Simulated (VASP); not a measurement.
# ScBPt3 (Amm2) in VASP: notebook

The runs below take ScBPt3 through single point, with PBE.

All numbers are computed with VASP 6.6.1; they aren't measurements. Logs are shortened: lines on timing, memory, paths and dates and some standing lists are left out, and cuts for length are marked.

## 1. The cell of the first run

The structure is orthorhombic, space group Amm2 (No. 38). The conventional cell has a = 4.255 Å, b = 6.017 Å, c = 6.017 Å, α = 90.00°, β = 90.00°, γ = 90.00°. Sc (site symmetry mm2) has 12 Pt at 2.56 to 3.46 Å and 2 B at 3.33 Å within 3.5 Å. Within 2.8 Å of B (site symmetry mm2) lie 6 Pt at 2.13 Å. Within 3.1 Å of Pt (site symmetry m) lie 2 B at 2.13 Å and 2 Sc at 2.81 Å and 8 Pt at 3.01 Å. Within 2.8 Å of Pt (site symmetry mm2) lie 2 B at 2.13 Å and 1 Sc at 2.56 Å.

## 2. Single point, PBE (atom 1 (Sc) moved -0.450 Å along Cartesian [1 1 0])

Input file INCAR:

```
PREC     = Accurate       # precision mode
ENCUT    = 520            # plane-wave cutoff, eV
EDIFF    = 1E-6           # SCF threshold, eV
ISMEAR   = 0              # smearing method
SIGMA    = 0.15           # smearing width, eV
LREAL    = False          # projectors in reciprocal space
LASPH    = True           # aspherical terms in the spheres
NELM     = 100            # most SCF steps
ALGO     = Fast           # electronic algorithm
ISIF     = 2              # what is computed and relaxed
LWAVE    = False          # write WAVECAR
LCHARG   = True           # write CHGCAR
GGA      = PE             # functional
LELF     = True           # ELF
LVHAR    = True         
NBANDS   = 30             # bands
```

Input file KPOINTS:

```
regular mesh
0
Gamma
  12 12 12
```

Input file POSCAR:

```
ScBPt3
1.0
    4.2545356034      0.0000000000      0.0000000000
    0.0000000000      4.2545356034      0.0000000000
    0.0000000000      0.0000000000      4.2545356034
Sc B Pt
1 1 3
Direct
   -0.0747903135     -0.0747903135      0.0000000000
    0.5000000000      0.5000000000      0.5000000000
    0.0000000000      0.5000000000      0.5000000000
    0.5000000000      0.5000000000      0.0000000000
    0.5000000000      0.0000000000      0.5000000000
```

Potentials or basis: VASP PAW PBE potentials, release 64 (Sc_sv, B, Pt).

Run with:

```sh
$ cat potpaw_PBE.64/Sc_sv/POTCAR potpaw_PBE.64/B/POTCAR potpaw_PBE.64/Pt/POTCAR > POTCAR
$ mpirun -np 1 vasp_std > vasp.out
```

OUTCAR:

```text
PREC = Accurate
   ENCUT = 520
   EDIFF = 1E-6
   ISMEAR = 0
   LREAL = False
   LASPH = True
   NELM = 100
   ISIF = 2
   GGA = PE

 ion  position               nearest neighbor table
   1  0.925  0.925  0.000-   4 2.56   3 2.81   5 2.81   3 2.81   5 2.81   4 3.04   4 3.04   3 3.26
                             5 3.26   3 3.26   5 3.26   4 3.46
   2  0.500  0.500  0.500-   3 2.13   4 2.13   5 2.13   4 2.13   5 2.13   3 2.13
   3  0.000  0.500  0.500-   2 2.13   2 2.13   1 2.81   1 2.81   4 3.01   4 3.01   5 3.01   5 3.01
                             4 3.01   5 3.01   4 3.01   5 3.01   1 3.26   1 3.26
   4  0.500  0.500  0.000-   2 2.13   2 2.13   1 2.56   5 3.01   3 3.01   3 3.01   5 3.01   5 3.01
                             5 3.01   3 3.01   3 3.01   1 3.04   1 3.04   1 3.46
   5  0.500  0.000  0.500-   2 2.13   2 2.13   1 2.81   1 2.81   3 3.01   4 3.01   4 3.01   3 3.01
                             4 3.01   4 3.01   3 3.01   3 3.01   1 3.26   1 3.26

  LATTYP: Found a simple cubic cell.
 ALAT       =     4.2545356034

  Lattice vectors:

 A1 = (   4.2545356034,   0.0000000000,   0.0000000000)
 A2 = (   0.0000000000,   4.2545356034,   0.0000000000)
 A3 = (   0.0000000000,   0.0000000000,   4.2545356034)

Analysis of symmetry for initial positions (statically):
=====================================================================
 Subroutine PRICEL returns:
 Original cell was already a primitive cell.

 Routine SETGRP: Setting up the symmetry group for a
 simple cubic supercell.

 Subroutine GETGRP returns: Found  4 space group operations
 (whereof  4 operations were pure point group operations)
 out of a pool of 48 trial point group operations.

The static configuration has the point symmetry C_2v.

Analysis of symmetry for dynamics (positions and initial velocities):
=====================================================================
 Subroutine PRICEL returns:
 Original cell was already a primitive cell.

 Routine SETGRP: Setting up the symmetry group for a
 simple cubic supercell.

 Subroutine GETGRP returns: Found  4 space group operations
 (whereof  4 operations were pure point group operations)
 out of a pool of 48 trial point group operations.

The dynamic configuration has the point symmetry C_2v.

 Subroutine INISYM returns: Found  4 space group operations
 (whereof  4 operations are pure point group operations),
 and found     1 'primitive' translations

----------------------------------------------------------------------------------------

                                     Primitive cell

  volume of cell :      77.0117

  direct lattice vectors                    reciprocal lattice vectors
     4.254535603  0.000000000  0.000000000     0.235043279  0.000000000  0.000000000
     0.000000000  4.254535603  0.000000000     0.000000000  0.235043279  0.000000000
     0.000000000  0.000000000  4.254535603     0.000000000  0.000000000  0.235043279

  length of vectors
     4.254535603  4.254535603  4.254535603     0.235043279  0.235043279  0.235043279

  position of ions in fractional coordinates (direct lattice)
     0.925209686  0.925209686  0.000000000
     0.500000000  0.500000000  0.500000000
     0.000000000  0.500000000  0.500000000
     0.500000000  0.500000000  0.000000000
     0.500000000  0.000000000  0.500000000

  ion indices of the primitive-cell ions
   primitive index   ion index
                 1           1
                 2           2
                 3           3
                 4           4
                 5           5

----------------------------------------------------------------------------------------

 KPOINTS: regular mesh

Automatic generation of k-mesh.
 Grid dimensions read from file:
 generate k-points for:   12   12   12

 Generating k-lattice:

  Cartesian coordinates                     Fractional coordinates (reciprocal lattice)
     0.019586940  0.000000000  0.000000000     0.083333333  0.000000000  0.000000000
     0.000000000  0.019586940  0.000000000     0.000000000  0.083333333  0.000000000
     0.000000000  0.000000000  0.019586940     0.000000000  0.000000000  0.083333333

  Length of vectors
     0.019586940  0.019586940  0.019586940

  Shift w.r.t. Gamma in fractional coordinates (k-lattice)
     0.000000000  0.000000000  0.000000000

 Subroutine IBZKPT returns following result:
 ===========================================

 Found    301 irreducible k-points:

 Following reciprocal coordinates:
            Coordinates               Weight
  0.000000  0.000000  0.000000      1.000000
  0.083333  0.000000  0.000000      4.000000
  0.000000  0.000000  0.083333      2.000000
  0.166667  0.000000  0.000000      4.000000
  0.000000  0.000000  0.166667      2.000000
  0.250000  0.000000  0.000000      4.000000
[... 16 lines left out ...]
  0.083333  0.000000  0.250000      8.000000
 -0.083333  0.250000  0.000000      4.000000
 [... further k-points ...]
   k-points           NKPTS =    301   k-points in BZ     NKDIM =    301   number of bands    NBANDS=     30
   number of dos      NEDOS =    301   number of ions     NIONS =      5
   total plane-waves  NPLWV =  32768
   dimension x,y,z NGX =    32 NGY =   32 NGZ =   32
   dimension x,y,z NGXF=    64 NGYF=   64 NGZF=   64
   ions per type =               1   1   3
   NGX,Y,Z   is equivalent  to a cutoff of  12.50, 12.50, 12.50 a.u.
   NGXF,Y,Z  is equivalent  to a cutoff of  25.01, 25.01, 25.01 a.u.
 SYSTEM =  unknown system
   PREC   = accura    normal or accurate (medium, high low for compatibility)
   ISTART =      0    job   : 0-new  1-cont  2-samecut
   ICHARG =      2    charge: 1-file 2-atom 10-const
   ISPIN  =      1    spin polarized calculation?
   LNONCOLLINEAR =      F non collinear calculations
   LSORBIT =      F    spin-orbit coupling
   LASPH  =      T    aspherical Exc in radial PAW
   ENCUT  =  520.0 eV  38.22 Ry    6.18 a.u.   7.91  7.91  7.91*2*pi/ulx,y,z
   NELM   =    100;   NELMIN=  2; NELMDL= -5     # of ELM steps
   EDIFF  = 0.1E-05   stopping-criterion for ELM
   LREAL  =      F    real-space projection
   EDIFFG = 0.1E-04   stopping-criterion for IOM
   NSW    =      0    number of steps for IOM
   IBRION =     -1    ionic relax: 0-MD 1-quasi-New 2-CG
   NFREE  =      0    steps in history (QN), initial steepest desc. (CG)
   ISIF   =      2    stress and relaxation
   ISYM   =      2    0-nonsym 1-usesym 2-fastsym
   POTIM  = 0.5000    time-step for ionic-motion
   TEBEG  =    0.0;   TEEND  =   0.0 temperature during run
   PSTRESS=    0.0 pullay stress
   NELECT =      44.0000    total number of electrons
   NUPDOWN=      -1.0000    fix difference up-down
   EMIN   =  10.00;   EMAX   =-10.00  energy-range for DOS
   EFERMI =   0.00;   METHOD = LEGACY
   ISMEAR =     0;   SIGMA  =   0.15  broadening in eV -4-tet -1-fermi 0-gaus
   EFERMI_NEDOS =   21; number of points for ismear=-14 and -15
   IALGO  =     68    algorithm
   IMIX   =      4    mixing-type and parameters
     AMIX     =   0.40;   BMIX     =  1.00
     AMIX_MAG =   1.60;   BMIX_MAG =  1.00
  volume/ion in A,a.u.               =      15.40       103.94
  Fermi-wavevector in a.u.,A,eV,Ry     =   1.358439  2.567078 25.107610  1.845357
  Thomas-Fermi vector in A             =   2.485272
   LORBIT       =      0    0 simple, 1 ext, 2 COOP (PROOUT), +10 PAW based schemes
   GGA     = PE    functional components
   LHFCALC =     F    Hartree Fock is set to
   AEXX    =    0.0000 exact exchange contribution
   IVDW    =     0    specifies the selected vdW correction
   LEPSILON=     F    determine dielectric tensor
   LRPA    =     F    only Hartree local field effects (RPA)
 non-spin polarized calculation
 RMM-DIIS sequential band-by-band and
 Gauss-broadening in eV      SIGMA  =   0.15
  energy-cutoff  :      520.00
  volume of cell :       77.01
 maximum number of plane-waves:      2103
   NGX = 15   NGY = 15   NGZ = 15

 number of electron      44.0000010 magnetization

 Free energy of the ion-electron system (eV)
  ---------------------------------------------------
  ext. energy  EPLUGINS =         0.00000000
  ---------------------------------------------------
  free energy    TOTEN  =       -34.14806486 eV

  energy without entropy =      -34.11653238  energy(sigma->0) =      -34.13229862

 E-fermi :   8.7779     XC(G=0): -12.1524

 val. band max:        8.7748741890   @ k =   0.0000   0.0000   0.2500
 cond. band min:       8.7779437277   @ k =  -0.1667   0.1667   0.3333
 fundamental gap:      0.0030695387
 Fermi energy:         8.7778775431

 k-point     1 :       0.0000    0.0000    0.0000
  band No.  band energies     occupation
      1     -41.6617      2.00000
      2     -20.2975      2.00000
      3     -20.2590      2.00000
      4     -20.2570      2.00000
      5      -3.3003      2.00000
      6       1.7612      2.00000
[... 22 lines left out ...]
     29      13.1255      0.00000
     30      13.7084      0.00000

 k-point     2 :       0.0833    0.0000    0.0000
  band No.  band energies     occupation
      1     -41.6616      2.00000
      2     -20.2981      2.00000
      3     -20.2590      2.00000
      4     -20.2576      2.00000
      5      -3.2443      2.00000
      6       1.8158      2.00000
[... 22 lines left out ...]
     29      13.1985      0.00000
     30      13.6210      0.00000

 k-point     3 :       0.0000    0.0000    0.0833
  band No.  band energies     occupation
      1     -41.6616      2.00000
      2     -20.2975      2.00000
      3     -20.2601      2.00000
      4     -20.2570      2.00000
      5      -3.2439      2.00000
      6       1.8160      2.00000
[... 22 lines left out ...]
     29      13.3036      0.00000
     30      13.6048      0.00000

 k-point     4 :       0.1667    0.0000    0.0000
  band No.  band energies     occupation
      1     -41.6614      2.00000
      2     -20.2999      2.00000
      3     -20.2592      2.00000
      4     -20.2591      2.00000
      5      -3.0814      2.00000
      6       1.9728      2.00000
[... 22 lines left out ...]
     29      13.3141      0.00000
     30      13.5120      0.00000

 k-point     5 :       0.0000    0.0000    0.1667
  band No.  band energies     occupation
      1     -41.6614      2.00000
      2     -20.2976      2.00000
      3     -20.2633      2.00000
      4     -20.2571      2.00000
      5      -3.0798      2.00000
      6       1.9735      2.00000
[... 22 lines left out ...]
     29      13.3464      0.00000
     30      13.3754      0.00000
[... 526 lines left out ...]
     29      13.2667      0.00000
     30      13.7472      0.00000

 k-point    22 :       0.0000    0.2500    0.0833
  band No.  band energies     occupation
      1     -41.6612      2.00000
      2     -20.3025      2.00000
      3     -20.2611      2.00000
      4     -20.2603      2.00000
      5      -2.7742      2.00000
      6       2.2464      2.00000
[... 22 lines left out ...]
     29      13.3268      0.00000
     30      13.6119      0.00000

 k-point    23 :       0.0833    0.0000    0.2500
  band No.  band energies     occupation
      1     -41.6612      2.00000
      2     -20.2982      2.00000
      3     -20.2676      2.00000
      4     -20.2576      2.00000
      5      -2.7708      2.00000
      6       2.2464      2.00000
[... 22 lines left out ...]
     29      13.3329      0.00000
     30      13.4804      0.00000

 k-point    24 :      -0.0833    0.2500    0.0000
  band No.  band energies     occupation
      1     -41.6612      2.00000
      2     -20.3021      2.00000
      3     -20.2620      2.00000
      4     -20.2596      2.00000
      5      -2.7741      2.00000
      6       2.2474      2.00000
[... 22 lines left out ...]
     29      13.3264      0.00000
     30      13.4496      0.00000

 [... further k-points ...]

------------------------ aborting loop because EDIFF is reached ----------------------------------------

  FORCE on cell =-STRESS in cart. coord.  units (eV):
  Direction    XX          YY          ZZ          XY          YZ          ZX
  --------------------------------------------------------------------------------------
  -------------------------------------------------------------------------------------
  Total        2.0631652      2.0631652      2.2674947      0.8824636      0.0000000      0.0000000
  in kB       42.9228051     42.9228051     47.1737468     18.3590798      0.0000000      0.0000000
  external PRESSURE =      44.3397857 kB  Pullay stress =       0.0000000 kB

 VOLUME and BASIS-vectors are now :
 -----------------------------------------------------------------------------
  energy-cutoff  :      520.00
  volume of cell :       77.01
      direct lattice vectors                 reciprocal lattice vectors
     4.254535603  0.000000000  0.000000000     0.235043279  0.000000000  0.000000000
     0.000000000  4.254535603  0.000000000     0.000000000  0.235043279  0.000000000
     0.000000000  0.000000000  4.254535603     0.000000000  0.000000000  0.235043279

 POSITION                                       TOTAL-FORCE (eV/Angst)
 -----------------------------------------------------------------------------------
      3.93634      3.93634      0.00000         1.167087      1.167087      0.000000
      2.12727      2.12727      2.12727        -0.140165     -0.140165      0.000000
      0.00000      2.12727      2.12727         0.059332     -0.386145      0.000000
      2.12727      2.12727      0.00000        -0.700109     -0.700109      0.000000
      2.12727      0.00000      2.12727        -0.386145      0.059332      0.000000
 -----------------------------------------------------------------------------------
    total drift:                               -0.000133     -0.000133      0.000001

  FREE ENERGIE OF THE ION-ELECTRON SYSTEM (eV)
  ---------------------------------------------------
  free  energy   TOTEN  =       -34.1480648562 eV

  energy  without entropy=      -34.1165323849  energy(sigma->0) =      -34.13229862
```

Wall time 5.3 min (1 thread of Intel Xeon 6975P-C (Granite Rapids), shared host); peak memory 0.69 GiB.

Results:

```
Free energy            : -34.1481 eV
Pressure               : 4.4 GPa
Largest force          : 1.651 eV/Å
Band gap on the k mesh : zero (bands 22 and 23 overlap by 1.44 eV)
```

Forces on the atoms (eV/Å):
```
Sc   1.167  1.167  0.000
B   -0.140 -0.140  0.000
Pt   0.059 -0.386  0.000
Pt  -0.700 -0.700  0.000
Pt  -0.386  0.059  0.000
```

Levels at points of the mesh, in eV from the Fermi level:
| k point | band 20 | band 21 | band 22 | band 23 | band 24 | band 25 |
| --- | --- | --- | --- | --- | --- | --- |
| (0.00, 0.00, 0.00) | -1.13 | -1.12 | -1.06 | -1.04 | 1.28 | 1.54 |
| (0.50, 0.00, 0.00) | -2.34 | -1.09 | 0.40 | 0.41 | 1.14 | 1.69 |
| (0.00, 0.00, 0.50) | -2.31 | -1.03 | 0.40 | 0.66 | 1.40 | 1.46 |
| (0.50, 0.50, 0.00) | -2.43 | -1.52 | -0.29 | -0.28 | 1.35 | 1.41 |
| (0.00, 0.50, 0.50) | -2.54 | -1.46 | -0.40 | -0.35 | 1.22 | 1.26 |
| (0.50, 0.50, 0.50) | -1.25 | -0.63 | -0.62 | -0.60 | 0.16 | 0.33 |

Caveat: the cell differs from its parent crystal (atom 1 (Sc) moved -0.450 Å along Cartesian [1 1 0]); the cell stands under pressure; spin-orbit coupling is left out, which moves the levels of the heavy elements; forces of over 1 eV/Å act on the atoms, so gaps and moduli don't describe the material at rest.

## 3. Single point, PBE (atom 1 (Sc) moved +0.360 Å along Cartesian [1 1 0])

Input file INCAR:

```
  PREC = Accurate
  ENCUT = 520
  EDIFF = 1E-7
  ISMEAR = 0
  SIGMA = 0.15
  LREAL = False
  LASPH = True
  NELM = 80
  ALGO = Fast
  ISIF = 2
  LWAVE = False
  LCHARG = False
  GGA = PE
  NBANDS = 30
```

Input file KPOINTS:

```
Automatic mesh
0
Gamma
  12 12 12
```

POSCAR: that of step 2 with these lines changed.

```diff
@@ -8,3 +8,3 @@
 Direct
-   -0.0747903135     -0.0747903135      0.0000000000
+    0.0598322508      0.0598322508      0.0000000000
     0.5000000000      0.5000000000      0.5000000000
```

Potentials or basis: VASP PAW PBE potentials, release 64 (Sc_sv, B, Pt).

Run with:

```sh
$ cat potpaw_PBE.64/Sc_sv/POTCAR potpaw_PBE.64/B/POTCAR potpaw_PBE.64/Pt/POTCAR > POTCAR
$ mpirun -np 1 vasp_std > vasp.out
```

Run time: 4.9 min. Hardware: 1 thread of Intel Xeon 6975P-C (Granite Rapids), shared host; peak memory 0.69 GiB.

The run converged. Its results:

* Free energy: -34.2730 eV
* Pressure: 2.8 GPa
* Largest force: 1.148 eV/Å
* Band gap on the k mesh: zero (bands 22 and 23 overlap by 1.41 eV)

Forces in eV/Å, atoms in the order of the input:
```
Sc  -0.811 -0.811  0.000
B    0.116  0.116  0.000
Pt  -0.020  0.283  0.000
Pt   0.432  0.432  0.000
Pt   0.283 -0.020  0.000
```

Stress tensor (GPa, compression positive):
```
2.69 1.12 0.00
1.12 2.69 0.00
0.00 0.00 3.01
```

Levels at points of the mesh, in eV from the Fermi level:
| k point | band 20 | band 21 | band 22 | band 23 | band 24 | band 25 |
| --- | --- | --- | --- | --- | --- | --- |
| (0.00, 0.00, 0.00) | -1.11 | -1.09 | -1.06 | -1.04 | 1.29 | 1.46 |
| (0.50, 0.00, 0.00) | -2.31 | -1.07 | 0.37 | 0.37 | 1.16 | 1.62 |
| (0.00, 0.00, 0.50) | -2.29 | -1.04 | 0.36 | 0.56 | 1.32 | 1.49 |
| (0.50, 0.50, 0.00) | -2.38 | -1.58 | -0.30 | -0.29 | 1.20 | 1.23 |
| (0.00, 0.50, 0.50) | -2.45 | -1.54 | -0.36 | -0.34 | 1.11 | 1.15 |
| (0.50, 0.50, 0.50) | -1.24 | -0.65 | -0.64 | -0.63 | 0.18 | 0.29 |

Caveat: the cell differs from its parent crystal (atom 1 (Sc) moved +0.360 Å along Cartesian [1 1 0]); spin-orbit coupling is left out, which moves the levels of the heavy elements; forces of over 1 eV/Å act on the atoms, so gaps and moduli don't describe the material at rest.
